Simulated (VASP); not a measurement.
# Y2GeS4 (P-6m2) in VASP: single point with PBE

Aim: the single point of Y2GeS4 with PBE.

Program: VASP 6.6.1. These are calculated values, not measurements. Logs are shortened: lines on timing, memory, paths and dates and some standing lists are left out, and cuts for length are marked.

## Step 1: The cell of the first run

It takes space group P-6m2 (No. 187, hexagonal). The conventional cell has a = 3.841 Å, b = 3.841 Å, c = 14.723 Å, α = 90.00°, β = 90.00°, γ = 120.00°. Within 3.5 Å of Y (site symmetry 3m) lie 6 S at 2.62 to 2.96 Å. Within 3.9 Å of Ge (site symmetry -6m2) lie 6 S at 2.81 Å and 2 Y at 3.69 Å and 6 Ge at 3.84 Å. S (site symmetry 3m) has 3 Ge at 2.81 Å and 3 Y at 2.96 Å and 8 S at 3.36 to 3.84 Å within 3.9 Å. Within 3.5 Å of S (site symmetry 3m) lie 3 Y at 2.62 Å and 1 S at 3.36 Å.

## Step 2: Single point, PBE (atoms taken out)

The input, INCAR:

```
  ALGO = Normal
  EDIFF = 1E-6
  ENCUT = 500
  GGA = PE
  GGA_COMPAT = F
  ISIF = 2
  ISMEAR = 0
  LASPH = T
  LCHARG = F
  LREAL = F
  LWAVE = F
  NBANDS = 39
  NELM = 120
  PREC = Accurate
  SIGMA = 0.15
```

The input, KPOINTS:

```
k-points
0
Gamma
  4 4 1
```

The input, POSCAR:

```
Y2GeS4
1.0
    3.8406901339      0.0000000000      0.0000000000
   -1.9203450669      3.3261352240      0.0000000000
    0.0000000000      0.0000000000     14.7230963834
Y Ge S
2 1 4
Direct
    0.0000000000      0.0000000000      0.7493594780
    0.0000000000      0.0000000000      0.2506405220
    0.0000000000      0.0000000000      0.0000000000
    0.3333333333      0.6666666667      0.8826266142
    0.3333333333      0.6666666667      0.1173733858
    0.3333333333      0.6666666667      0.3456392601
    0.3333333333      0.6666666667      0.6543607399
```

Potentials or basis: VASP PAW PBE potentials, release 64 (Y_sv, Ge_d, S).

On the command line:

```console
> cat potpaw_PBE.64/Y_sv/POTCAR potpaw_PBE.64/Ge_d/POTCAR potpaw_PBE.64/S/POTCAR > POTCAR
> mpirun -np 1 vasp_std > vasp.out
```

OUTCAR:

```text
EDIFF = 1E-6
   ENCUT = 500
   GGA = PE
   ISIF = 2
   ISMEAR = 0
   LASPH = T
   LREAL = F
   NELM = 120
   PREC = Accurate

 ion  position               nearest neighbor table
   1  0.000  0.000  0.749-   7 2.62   7 2.62   7 2.62   4 2.96   4 2.96   4 2.96
   2  0.000  0.000  0.251-   6 2.62   6 2.62   6 2.62   5 2.96   5 2.96   5 2.96
   3  0.000  0.000  0.000-   4 2.81   5 2.81   4 2.81   5 2.81   4 2.81   5 2.81
   4  0.333  0.667  0.883-   3 2.81   3 2.81   3 2.81   1 2.96   1 2.96   1 2.96
   5  0.333  0.667  0.117-   3 2.81   3 2.81   3 2.81   2 2.96   2 2.96   2 2.96
   6  0.333  0.667  0.346-   2 2.62   2 2.62   2 2.62
   7  0.333  0.667  0.654-   1 2.62   1 2.62   1 2.62

  LATTYP: Found a hexagonal cell.
 ALAT       =     3.8406901339
 C/A-ratio  =     3.8334507263

  Lattice vectors:

 A1 = (   3.8406901339,   0.0000000000,   0.0000000000)
 A2 = (  -1.9203450669,   3.3261352240,   0.0000000000)
 A3 = (   0.0000000000,   0.0000000000,  14.7230963834)

Analysis of symmetry for initial positions (statically):
=====================================================================
 Subroutine PRICEL returns:
 Original cell was already a primitive cell.

 Routine SETGRP: Setting up the symmetry group for a
 hexagonal supercell.

 Subroutine GETGRP returns: Found 12 space group operations
 (whereof 12 operations were pure point group operations)
 out of a pool of 24 trial point group operations.

The static configuration has the point symmetry D_3h.

Analysis of symmetry for dynamics (positions and initial velocities):
=====================================================================
 Subroutine PRICEL returns:
 Original cell was already a primitive cell.

 Routine SETGRP: Setting up the symmetry group for a
 hexagonal supercell.

 Subroutine GETGRP returns: Found 12 space group operations
 (whereof 12 operations were pure point group operations)
 out of a pool of 24 trial point group operations.

The dynamic configuration has the point symmetry D_3h.

 Subroutine INISYM returns: Found 12 space group operations
 (whereof 12 operations are pure point group operations),
 and found     1 'primitive' translations

----------------------------------------------------------------------------------------

                                     Primitive cell

  volume of cell :     188.0825

  direct lattice vectors                    reciprocal lattice vectors
     3.840690134  0.000000000  0.000000000     0.260369872  0.150324616  0.000000000
    -1.920345067  3.326135224  0.000000000     0.000000000  0.300649232  0.000000000
     0.000000000  0.000000000 14.723096383     0.000000000  0.000000000  0.067920495

  length of vectors
     3.840690134  3.840690134 14.723096383     0.300649232  0.300649232  0.067920495

  position of ions in fractional coordinates (direct lattice)
     0.000000000  0.000000000  0.749359478
     0.000000000  0.000000000  0.250640522
     0.000000000  0.000000000  0.000000000
     0.333333333  0.666666667  0.882626614
     0.333333333  0.666666667  0.117373386
     0.333333333  0.666666667  0.345639260
     0.333333333  0.666666667  0.654360740

  ion indices of the primitive-cell ions
   primitive index   ion index
                 1           1
                 2           2
                 3           3
                 4           4
                 5           5
                 6           6
                 7           7

----------------------------------------------------------------------------------------

 KPOINTS: k-points

Automatic generation of k-mesh.
 Grid dimensions read from file:
 generate k-points for:    4    4    1

 Generating k-lattice:

  Cartesian coordinates                     Fractional coordinates (reciprocal lattice)
     0.065092468  0.037581154  0.000000000     0.250000000 -0.000000000  0.000000000
     0.000000000  0.075162308  0.000000000     0.000000000  0.250000000  0.000000000
     0.000000000  0.000000000  0.067920495     0.000000000  0.000000000  1.000000000

  Length of vectors
     0.075162308  0.075162308  0.067920495

  Shift w.r.t. Gamma in fractional coordinates (k-lattice)
     0.000000000  0.000000000  0.000000000

 Subroutine IBZKPT returns following result:
 ===========================================

 Found      4 irreducible k-points:

 Following reciprocal coordinates:
            Coordinates               Weight
  0.000000  0.000000  0.000000      1.000000
  0.250000  0.000000  0.000000      6.000000
  0.500000  0.000000  0.000000      3.000000
  0.250000  0.250000  0.000000      6.000000
   k-points           NKPTS =      4   k-points in BZ     NKDIM =      4   number of bands    NBANDS=     39
   number of dos      NEDOS =    301   number of ions     NIONS =      7
   total plane-waves  NPLWV =  84672
   dimension x,y,z NGX =    28 NGY =   28 NGZ =  108
   dimension x,y,z NGXF=    56 NGYF=   56 NGZF=  216
   ions per type =               2   1   4
   NGX,Y,Z   is equivalent  to a cutoff of  12.12, 12.12, 12.19 a.u.
   NGXF,Y,Z  is equivalent  to a cutoff of  24.24, 24.24, 24.39 a.u.
 SYSTEM =  unknown system
   PREC   = accura    normal or accurate (medium, high low for compatibility)
   ISTART =      0    job   : 0-new  1-cont  2-samecut
   ICHARG =      2    charge: 1-file 2-atom 10-const
   ISPIN  =      1    spin polarized calculation?
   LNONCOLLINEAR =      F non collinear calculations
   LSORBIT =      F    spin-orbit coupling
   LASPH  =      T    aspherical Exc in radial PAW
   ENCUT  =  500.0 eV  36.75 Ry    6.06 a.u.   7.00  7.00 26.84*2*pi/ulx,y,z
   NELM   =    120;   NELMIN=  2; NELMDL= -5     # of ELM steps
   EDIFF  = 0.1E-05   stopping-criterion for ELM
   LREAL  =      F    real-space projection
   EDIFFG = 0.1E-04   stopping-criterion for IOM
   NSW    =      0    number of steps for IOM
   IBRION =     -1    ionic relax: 0-MD 1-quasi-New 2-CG
   NFREE  =      0    steps in history (QN), initial steepest desc. (CG)
   ISIF   =      2    stress and relaxation
   ISYM   =      2    0-nonsym 1-usesym 2-fastsym
   POTIM  = 0.5000    time-step for ionic-motion
   TEBEG  =    0.0;   TEEND  =   0.0 temperature during run
   PSTRESS=    0.0 pullay stress
   NELECT =      60.0000    total number of electrons
   NUPDOWN=      -1.0000    fix difference up-down
   EMIN   =  10.00;   EMAX   =-10.00  energy-range for DOS
   EFERMI =   0.00;   METHOD = LEGACY
   ISMEAR =     0;   SIGMA  =   0.15  broadening in eV -4-tet -1-fermi 0-gaus
   EFERMI_NEDOS =   21; number of points for ismear=-14 and -15
   IALGO  =     38    algorithm
   IMIX   =      4    mixing-type and parameters
     AMIX     =   0.40;   BMIX     =  1.00
     AMIX_MAG =   1.60;   BMIX_MAG =  1.00
  volume/ion in A,a.u.               =      26.87       181.32
  Fermi-wavevector in a.u.,A,eV,Ry     =   1.118603  2.113852 17.024585  1.251272
  Thomas-Fermi vector in A             =   2.255235
   LORBIT       =      0    0 simple, 1 ext, 2 COOP (PROOUT), +10 PAW based schemes
   GGA     = PE    functional components
   LHFCALC =     F    Hartree Fock is set to
   AEXX    =    0.0000 exact exchange contribution
   IVDW    =     0    specifies the selected vdW correction
   LEPSILON=     F    determine dielectric tensor
   LRPA    =     F    only Hartree local field effects (RPA)
 non-spin polarized calculation
 Gauss-broadening in eV      SIGMA  =   0.15
  energy-cutoff  :      500.00
  volume of cell :      188.08
 maximum number of plane-waves:      4813
 NGX is ok and might be reduce to    28

 number of electron      59.9999995 magnetization

 Free energy of the ion-electron system (eV)
  ---------------------------------------------------
  ext. energy  EPLUGINS =         0.00000000
  ---------------------------------------------------
  free energy    TOTEN  =       -42.90004761 eV

  energy without entropy =      -42.90004761  energy(sigma->0) =      -42.90004761

 E-fermi :   2.5394     XC(G=0):  -8.6843

 val. band max:        1.7486237117   @ k =   0.2500   0.2500   0.0000
 cond. band min:       3.3770792742   @ k =   0.2500   0.2500   0.0000
 fundamental gap:      1.6284555624
 Fermi energy:         2.5394185375

 k-point     1 :       0.0000    0.0000    0.0000
  band No.  band energies     occupation
      1     -39.6542      2.00000
      2     -39.6542      2.00000
      3     -22.6559      2.00000
      4     -22.6559      2.00000
      5     -22.6442      2.00000
      6     -22.6398      2.00000
[... 31 lines left out ...]
     38       5.8956      0.00000
     39       6.0745      0.00000

 k-point     2 :       0.2500    0.0000    0.0000
  band No.  band energies     occupation
      1     -39.6439      2.00000
      2     -39.6439      2.00000
      3     -22.6565      2.00000
      4     -22.6522      2.00000
      5     -22.6422      2.00000
      6     -22.6421      2.00000
[... 31 lines left out ...]
     38       6.3824      0.00000
     39       6.8114      0.00000

 k-point     3 :       0.5000    0.0000    0.0000
  band No.  band energies     occupation
      1     -39.6335      2.00000
      2     -39.6335      2.00000
      3     -22.6574      2.00000
      4     -22.6484      2.00000
      5     -22.6446      2.00000
      6     -22.6408      2.00000
[... 31 lines left out ...]
     38       7.2904      0.00000
     39       7.4467      0.00000

 k-point     4 :       0.2500    0.2500    0.0000
  band No.  band energies     occupation
      1     -39.6335      2.00000
      2     -39.6335      2.00000
      3     -22.6549      2.00000
      4     -22.6506      2.00000
      5     -22.6438      2.00000
      6     -22.6416      2.00000
[... 31 lines left out ...]
     38       7.2919      0.00000
     39       7.6243      0.00000

------------------------ aborting loop because EDIFF is reached ----------------------------------------

  FORCE on cell =-STRESS in cart. coord.  units (eV):
  Direction    XX          YY          ZZ          XY          YZ          ZX
  --------------------------------------------------------------------------------------
  -------------------------------------------------------------------------------------
  Total        0.2005624      0.2005624      0.1821719      0.0000000     -0.0000000      0.0000000
  in kB        1.7084874      1.7084874      1.5518280      0.0000000     -0.0000000      0.0000000
  external PRESSURE =       1.6562676 kB  Pullay stress =       0.0000000 kB

 VOLUME and BASIS-vectors are now :
 -----------------------------------------------------------------------------
  energy-cutoff  :      500.00
  volume of cell :      188.08
      direct lattice vectors                 reciprocal lattice vectors
     3.840690134  0.000000000  0.000000000     0.260369872  0.150324616  0.000000000
    -1.920345067  3.326135224  0.000000000     0.000000000  0.300649232  0.000000000
     0.000000000  0.000000000 14.723096383     0.000000000  0.000000000  0.067920495

 POSITION                                       TOTAL-FORCE (eV/Angst)
 -----------------------------------------------------------------------------------
      0.00000      0.00000     11.03289        -0.000000      0.000000     -0.009387
      0.00000      0.00000      3.69020        -0.000000      0.000000      0.009387
      0.00000      0.00000      0.00000        -0.000000      0.000000      0.000000
     -0.00000      2.21742     12.99500         0.000000     -0.000000     -0.049966
     -0.00000      2.21742      1.72810         0.000000     -0.000000      0.049966
     -0.00000      2.21742      5.08888        -0.000000     -0.000000     -0.028286
     -0.00000      2.21742      9.63422        -0.000000      0.000000      0.028286
 -----------------------------------------------------------------------------------
    total drift:                                0.000001     -0.000001     -0.000000

  FREE ENERGIE OF THE ION-ELECTRON SYSTEM (eV)
  ---------------------------------------------------
  free  energy   TOTEN  =       -42.9000476091 eV

  energy  without entropy=      -42.9000476091  energy(sigma->0) =      -42.90004761
```

It took 62 s on 1 thread of Intel Xeon 8481C, shared host; peak memory 0.29 GiB.

Results:

| Quantity | Value |
| --- | --- |
| Free energy | -42.9000 eV |
| Pressure | 0.2 GPa |
| Largest force | 0.050 eV/Å |
| Band gap on the k mesh | 1.63 eV |

Forces in eV/Å, atoms in the order of the input:
```
Y    0.000  0.000 -0.009
Y    0.000  0.000  0.009
Ge   0.000  0.000  0.000
S    0.000  0.000 -0.050
S    0.000  0.000  0.050
S    0.000  0.000 -0.028
S    0.000  0.000  0.028
```

Caveat: the k points lie up to 0.47 Å⁻¹ apart; the cell differs from its parent crystal (atoms taken out); this functional lacks dispersion, which binds layers or chains, so the pressure and a relaxed spacing across them are unreliable. A k mesh can miss the band edges.
